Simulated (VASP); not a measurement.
# Ag in VASP: notebook, part 2 of 2

VASP 6.6.1.

### 3 Single point, PBEsol (biaxial strain in the a-b plane: +1.5 %, then relaxed in part)

INCAR reads:

```
PREC = Accurate
ENCUT = 520
EDIFF = 1E-7
ISMEAR = 0
SIGMA = 0.1
LREAL = False
LASPH = True
NELM = 100
ALGO = Fast
ISIF = 2
LWAVE = False
LCHARG = True
GGA = PS
LELF = True
LVHAR = True
NBANDS = 18
```

KPOINTS reads:

```
Automatic mesh
0
Gamma
  18 18 14
```

POSCAR reads:

```
Ag
1.0
    2.0576263425      2.0576263425      0.0000000000
   -2.0576263425      2.0576263425      0.0000000000
    0.0000000000      0.0000000000      3.9611060615
Ag
2
Direct
    0.0000000000      0.0000000000      0.0000000000
    0.5000000000      0.5000000000      0.5000000000
```

Potentials or basis: VASP PAW PBE potentials, release 64 (Ag).

On the command line:

```sh
$ cat potpaw_PBE.64/Ag/POTCAR > POTCAR
$ mpirun -np 1 vasp_std > vasp.out
```

OUTCAR:

```text
PREC = Accurate
   ENCUT = 520
   EDIFF = 1E-7
   ISMEAR = 0
   LREAL = False
   LASPH = True
   NELM = 100
   ISIF = 2
   GGA = PS

 ion  position               nearest neighbor table
   1  0.000  0.000  0.000-   2 2.86   2 2.86   2 2.86   2 2.86   2 2.86   2 2.86   2 2.86   2 2.86

   2  0.500  0.500  0.500-   1 2.86   1 2.86   1 2.86   1 2.86   1 2.86   1 2.86   1 2.86   1 2.86

  LATTYP: Found a simple tetragonal cell.
 ALAT       =     2.9099230799
 C/A-ratio  =     1.3612408139

  Lattice vectors:

 A1 = (   2.0576263425,   2.0576263425,   0.0000000000)
 A2 = (  -2.0576263425,   2.0576263425,   0.0000000000)
 A3 = (   0.0000000000,   0.0000000000,   3.9611060615)

Analysis of symmetry for initial positions (statically):
=====================================================================
 Subroutine PRICEL returns following result:

  LATTYP: Found a body centered tetragonal cell.
 ALAT       =     2.9099230799
 C/A-ratio  =     1.3612408139

  Lattice vectors:

 A1 = (   0.0000000000,  -2.0576263425,  -1.9805530307)
 A2 = (   0.0000000000,   2.0576263425,  -1.9805530308)
 A3 = (   2.0576263425,   0.0000000000,   1.9805530307)

   2 primitive cells build up your supercell.

 Routine SETGRP: Setting up the symmetry group for a
 simple tetragonal supercell.

 Subroutine GETGRP returns: Found 16 space group operations
 (whereof 16 operations were pure point group operations)
 out of a pool of 16 trial point group operations.

The static configuration has the point symmetry D_4h.

Analysis of symmetry for dynamics (positions and initial velocities):
=====================================================================
 Subroutine PRICEL returns following result:

  LATTYP: Found a body centered tetragonal cell.
 ALAT       =     2.9099230799
 C/A-ratio  =     1.3612408139

  Lattice vectors:

 A1 = (   0.0000000000,  -2.0576263425,  -1.9805530307)
 A2 = (   0.0000000000,   2.0576263425,  -1.9805530308)
 A3 = (   2.0576263425,   0.0000000000,   1.9805530307)

   2 primitive cells build up your supercell.

 Routine SETGRP: Setting up the symmetry group for a
 simple tetragonal supercell.

 Subroutine GETGRP returns: Found 16 space group operations
 (whereof 16 operations were pure point group operations)
 out of a pool of 16 trial point group operations.

The dynamic configuration has the point symmetry D_4h.

 Subroutine INISYM returns: Found 16 space group operations
 (whereof 16 operations are pure point group operations),
 and found     2 'primitive' translations

----------------------------------------------------------------------------------------

                                     Primitive cell

  volume of cell :      16.7706

  direct lattice vectors                    reciprocal lattice vectors
     0.000000000 -2.057626342 -1.980553031     0.242998444 -0.242998444 -0.252454740
     0.000000000  2.057626342 -1.980553031     0.242998444  0.242998444 -0.252454740
     2.057626342  0.000000000  1.980553031     0.485996888  0.000000000  0.000000000

  length of vectors
     2.855944060  2.855944060  2.855944060     0.426415154  0.426415154  0.485996888

[... 26 lines left out ...]
     0.000000000  0.000000000  0.000000000

 Subroutine IBZKPT returns following result:
 ===========================================

 Found    440 irreducible k-points:

 Following reciprocal coordinates:
            Coordinates               Weight
  0.000000  0.000000  0.000000      1.000000
  0.055556  0.000000  0.000000      4.000000
  0.111111  0.000000  0.000000      4.000000
  0.166667  0.000000  0.000000      4.000000
  0.222222  0.000000  0.000000      4.000000
  0.277778  0.000000  0.000000      4.000000
[... 16 lines left out ...]
  0.277778  0.111111  0.000000      8.000000
  0.333333  0.111111  0.000000      8.000000
 [... further k-points ...]
   k-points           NKPTS =    440   k-points in BZ     NKDIM =    440   number of bands    NBANDS=     18
   number of dos      NEDOS =    301   number of ions     NIONS =      2
   total plane-waves  NPLWV =  17280
   dimension x,y,z NGX =    24 NGY =   24 NGZ =   30
   dimension x,y,z NGXF=    48 NGYF=   48 NGZF=   60
   ions per type =               2
   NGX,Y,Z   is equivalent  to a cutoff of  13.71, 13.71, 12.59 a.u.
   NGXF,Y,Z  is equivalent  to a cutoff of  27.42, 27.42, 25.18 a.u.
 SYSTEM =  unknown system
   PREC   = accura    normal or accurate (medium, high low for compatibility)
   ISTART =      0    job   : 0-new  1-cont  2-samecut
   ICHARG =      2    charge: 1-file 2-atom 10-const
   ISPIN  =      1    spin polarized calculation?
   LNONCOLLINEAR =      F non collinear calculations
   LSORBIT =      F    spin-orbit coupling
   LASPH  =      T    aspherical Exc in radial PAW
   ENCUT  =  520.0 eV  38.22 Ry    6.18 a.u.   5.41  5.41  7.37*2*pi/ulx,y,z
   NELM   =    100;   NELMIN=  2; NELMDL= -5     # of ELM steps
   EDIFF  = 0.1E-06   stopping-criterion for ELM
   LREAL  =      F    real-space projection
   EDIFFG = 0.1E-05   stopping-criterion for IOM
   NSW    =      0    number of steps for IOM
   IBRION =     -1    ionic relax: 0-MD 1-quasi-New 2-CG
   NFREE  =      0    steps in history (QN), initial steepest desc. (CG)
   ISIF   =      2    stress and relaxation
   ISYM   =      2    0-nonsym 1-usesym 2-fastsym
   POTIM  = 0.5000    time-step for ionic-motion
   TEBEG  =    0.0;   TEEND  =   0.0 temperature during run
   PSTRESS=    0.0 pullay stress
   NELECT =      22.0000    total number of electrons
   NUPDOWN=      -1.0000    fix difference up-down
   EMIN   =  10.00;   EMAX   =-10.00  energy-range for DOS
   EFERMI =   0.00;   METHOD = LEGACY
   ISMEAR =     0;   SIGMA  =   0.10  broadening in eV -4-tet -1-fermi 0-gaus
   EFERMI_NEDOS =   21; number of points for ismear=-14 and -15
   IALGO  =     68    algorithm
   IMIX   =      4    mixing-type and parameters
     AMIX     =   0.40;   BMIX     =  1.00
     AMIX_MAG =   1.60;   BMIX_MAG =  1.00
  volume/ion in A,a.u.               =      16.77       113.17
  Fermi-wavevector in a.u.,A,eV,Ry     =   1.422403  2.687951 27.527707  2.023229
  Thomas-Fermi vector in A             =   2.543110
   LORBIT       =      0    0 simple, 1 ext, 2 COOP (PROOUT), +10 PAW based schemes
   GGA     = PS    functional components
   LHFCALC =     F    Hartree Fock is set to
   AEXX    =    0.0000 exact exchange contribution
   IVDW    =     0    specifies the selected vdW correction
   LEPSILON=     F    determine dielectric tensor
   LRPA    =     F    only Hartree local field effects (RPA)
 non-spin polarized calculation
 RMM-DIIS sequential band-by-band and
 Gauss-broadening in eV      SIGMA  =   0.10
  energy-cutoff  :      520.00
  volume of cell :       33.54
 maximum number of plane-waves:       923
 NGX is ok and might be reduce to    24

 number of electron      22.0000004 magnetization

 Free energy of the ion-electron system (eV)
  ---------------------------------------------------
  ext. energy  EPLUGINS =         0.00000000
  ---------------------------------------------------
  free energy    TOTEN  =        -6.61761932 eV

  energy without entropy =       -6.61504440  energy(sigma->0) =       -6.61633186

 E-fermi :   8.4860     XC(G=0): -12.5113

 val. band max:        8.4830201204   @ k =   0.0556   0.0556   0.2143
 cond. band min:       8.4949275667   @ k =   0.4444   0.0556   0.4286
 fundamental gap:      0.0119074462
 Fermi energy:         8.4860268313

 k-point     1 :       0.0000    0.0000    0.0000
  band No.  band energies     occupation
      1       0.5099      2.00000
      2       1.9312      2.00000
      3       2.0811      2.00000
      4       3.5544      2.00000
      5       3.5544      2.00000
      6       3.7941      2.00000
[... 481 lines left out ...]
      5       3.6601      2.00000
      6       3.8354      2.00000
[... 10 lines left out ...]
     17      21.9637      0.00000
     18      25.4928      0.00000

 [... further k-points ...]

------------------------ aborting loop because EDIFF is reached ----------------------------------------

  FORCE on cell =-STRESS in cart. coord.  units (eV):
  Direction    XX          YY          ZZ          XY          YZ          ZX
  --------------------------------------------------------------------------------------
  -------------------------------------------------------------------------------------
  Total       -0.2949509     -0.2949509     -0.0458090      0.0000000      0.0000000      0.0000000
  in kB      -14.0890221    -14.0890221     -2.1881744      0.0000000      0.0000000      0.0000000
  external PRESSURE =     -10.1220728 kB  Pullay stress =       0.0000000 kB

 VOLUME and BASIS-vectors are now :
 -----------------------------------------------------------------------------
  energy-cutoff  :      520.00
  volume of cell :       33.54
      direct lattice vectors                 reciprocal lattice vectors
     2.057626342  2.057626342  0.000000000     0.242998444  0.242998444  0.000000000
    -2.057626342  2.057626342  0.000000000    -0.242998444  0.242998444  0.000000000
     0.000000000  0.000000000  3.961106062     0.000000000  0.000000000  0.252454740

 POSITION                                       TOTAL-FORCE (eV/Angst)
 -----------------------------------------------------------------------------------
      0.00000      0.00000      0.00000         0.000000      0.000000     -0.000000
      0.00000      2.05763      1.98055        -0.000000     -0.000000      0.000000
 -----------------------------------------------------------------------------------
    total drift:                               -0.000000      0.000000     -0.000000

  FREE ENERGIE OF THE ION-ELECTRON SYSTEM (eV)
  ---------------------------------------------------
  free  energy   TOTEN  =        -6.6176193246 eV

  energy  without entropy=       -6.6150444018  energy(sigma->0) =       -6.61633186
```

stdout:

```text
POSCAR found type information on POSCAR Ag
 POSCAR found :  1 types and       2 ions
 scaLAPACK will be used
 -----------------------------------------------------------------------------
|                                                                             |
|                                                                             |
|     You enforced a specific xc type in the INCAR file but a different       |
|     I HOPE YOU KNOW WHAT YOU ARE DOING!                                     |
|                                                                             |
 -----------------------------------------------------------------------------

 LDA part: xc-table for (Slater+PW92), standard interpolation
 POSCAR, INCAR and KPOINTS ok, starting setup
 FFT: planning ... GRIDC
 FFT: planning ... GRID_SOFT
 FFT: planning ... GRID
 WAVECAR not read
 entering main loop
```

Run time: 72 s. Hardware: 1 thread of Intel Xeon 6975P-C (Granite Rapids), shared host; peak memory 0.32 GiB.

Results:

```yaml
Free_energy: -6.6176 eV
Pressure: -1.0 GPa
Band_gap_on_the_k_mesh: zero (bands 11 and 12 overlap by 9.43 eV)
```

Levels at points of the mesh, in eV from the Fermi level:
| k point | band 9 | band 10 | band 11 | band 12 | band 13 | band 14 |
| --- | --- | --- | --- | --- | --- | --- |
| (0.00, 0.00, 0.00) | -2.99 | -2.73 | -2.73 | 1.96 | 7.47 | 10.21 |
| (0.50, 0.00, 0.00) | -3.82 | -3.82 | -0.72 | -0.72 | 9.67 | 9.67 |
| (0.50, 0.50, 0.00) | -2.66 | -2.66 | 1.28 | 1.28 | 6.51 | 6.51 |
| (0.00, 0.00, 0.50) | -3.71 | -3.71 | -3.46 | -3.46 | 14.50 | 14.50 |
| (0.50, 0.00, 0.50) | -2.90 | -2.90 | -0.52 | -0.52 | 3.66 | 3.66 |
| (0.50, 0.50, 0.50) | -2.84 | -2.84 | 5.97 | 5.97 | 5.97 | 5.97 |

Caveat: the cell differs from its parent crystal (biaxial strain in the a-b plane: +1.5 %, then relaxed in part); the PAW data sets were made with another functional, which shifts forces and pressure a little.

### 4 Single point, PBEsol (biaxial strain in the a-b plane: +1.5 %)

INCAR reads:

```
PREC     = Accurate       # precision mode
ENCUT    = 520            # plane-wave cutoff, eV
EDIFF    = 1E-6           # SCF threshold, eV
ISMEAR   = 0              # smearing method
SIGMA    = 0.1            # smearing width, eV
LREAL    = F              # projectors in reciprocal space
LASPH    = T              # aspherical terms in the spheres
NELM     = 100            # most SCF steps
ALGO     = Fast           # electronic algorithm
ISIF     = 2              # what is computed and relaxed
LWAVE    = F              # write WAVECAR
LCHARG   = F              # write CHGCAR
GGA      = PS             # functional
NBANDS   = 18             # bands
```

KPOINTS is that of step 3.

POSCAR: that of step 3 with these lines changed.

```diff
@@ -4,3 +4,3 @@
    -2.0576263425      2.0576263425      0.0000000000
-    0.0000000000      0.0000000000      3.9611060615
+    0.0000000000      0.0000000000      4.0179462176
 Ag
```

On the command line:

```sh
$ cat potpaw_PBE.64/Ag/POTCAR > POTCAR
$ mpirun -np 1 vasp_std > vasp.out
```

Wall time 56 s (1 thread of Intel Xeon 6975P-C (Granite Rapids), shared host); peak memory 0.32 GiB.

Results (log left out):

- Free energy: -6.6143 eV
- Pressure: -2.6 GPa
- Band gap on the k mesh: zero (bands 11 and 12 overlap by 9.33 eV)

Stress tensor (GPa, compression positive):
```
-2.84  0.00  0.00
 0.00 -2.84  0.00
 0.00  0.00 -2.22
```

Levels at points of the mesh, in eV from the Fermi level:
```tsv
k point	band 7	band 8	band 9	band 10	band 11	band 12	band 13	band 14	band 15	band 16
(0.00, 0.00, 0.00)	-3.83	-3.67	-2.98	-2.73	-2.73	1.80	7.11	10.31	10.31	15.98
(0.50, 0.00, 0.00)	-4.15	-4.15	-3.77	-3.77	-0.67	-0.67	9.45	9.45	9.58	9.58
(0.50, 0.50, 0.00)	-2.80	-2.80	-2.69	-2.69	1.38	1.38	6.52	6.52	10.72	10.72
(0.00, 0.00, 0.50)	-3.95	-3.95	-3.73	-3.73	-3.42	-3.42	14.46	14.46	14.46	14.46
(0.50, 0.00, 0.50)	-2.98	-2.98	-2.91	-2.91	-0.48	-0.48	3.58	3.58	15.17	15.17
(0.50, 0.50, 0.50)	-3.74	-3.74	-2.79	-2.79	5.91	5.91	5.91	5.91	6.79	6.79
```

Caveat: the cell differs from its parent crystal (biaxial strain in the a-b plane: +1.5 %); the PAW data sets were made with another functional, which shifts forces and pressure a little.

### 5 Summary

```csv
cell,further INCAR settings,gap on the mesh (eV),pressure (GPa)
"a = 2.996, b = 2.835, c = 4.009 Å, 2 atoms",ALGO = Fast; EDIFF = 1e-06; NBANDS = 18,none,-2.4
"a = 2.910, b = 2.910, c = 3.961 Å, 2 atoms",ALGO = Fast; EDIFF = 1e-07; NBANDS = 18,none,-1.0
"a = 2.910, b = 2.910, c = 4.018 Å, 2 atoms",ALGO = Fast; EDIFF = 1e-06; NBANDS = 18,none,-2.6
```

Alike in all rows: task single point; level PBEsol; potentials or basis VASP PAW PBE potentials, release 64 (Ag); no spin polarisation; k mesh 18 × 18 × 14; cutoff (eV) 520; smearing gaussian 0.1 eV.

Caveats: the PAW data sets were made with another functional, which shifts forces and pressure a little.

Total energies depend on the potentials used, so only differences within one code and one set of settings carry meaning.

The gap in the log of VASP goes by the Fermi energy; the results here count the filled bands.